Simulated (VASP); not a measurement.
Here is a VASP 6.6.1 calculation.

File INCAR:

```
PREC = Accurate ; ENCUT = 600
EDIFF = 1E-6 ; ISMEAR = 0
SIGMA = 0.2 ; LREAL = F
LASPH = T ; NELM = 60
ALGO = Normal ; ISIF = 3
LWAVE = F ; LCHARG = F
GGA = PE ; IBRION = 2
NSW = 80 ; EDIFFG = -0.025
```

KPOINTS

```
Automatic mesh
0
Gamma
  4 4 4
```

POSCAR

```
AlZn3
1.0
    5.1170321939     -0.0478976759      0.0076783747
   -0.0478976759      5.0688737067     -0.0315173914
    0.0076783747     -0.0315173914      5.0075379495
Al Zn
2 6
Direct
    0.0230091605     -0.0295529638      1.0079235691
    0.4778724395      0.5180200161      0.4956714297
    0.2732445778     -0.0050018944      0.5184770606
    0.5092395959      0.7261410924      0.0064681025
    0.7339356804      0.0185318577      0.4864870482
    0.4844047877      0.2433850602      0.0177051822
    1.0252792001      0.5382248868      0.7452536842
   -0.0269854418      0.4902519452      0.2220139235
```

Potentials or basis: VASP PAW PBE potentials, release 64 (Al, Zn).

Run with:

```sh
$ cat potpaw_PBE.64/Al/POTCAR potpaw_PBE.64/Zn/POTCAR > POTCAR
$ mpirun -np 1 vasp_std > vasp.out
```

(1) What does it give for the relaxed volume?

(2) Predict the band gap on the k mesh.

(3) Predict the relaxed cell.

Answers

(1) 16.11 Å³/atom.

(2) zero (bands 39 and 40 overlap by 7.04 eV).

(3) a = 5.155 Å, b = 5.161 Å, c = 4.845 Å, α = 90.03°, β = 90.15°, γ = 90.06°.

Run time: the PBE cell relaxation behind this (8 atoms in its input) needed 68 min of wall time on one MPI rank of Intel Xeon 8259CL. The host was shared with other jobs.
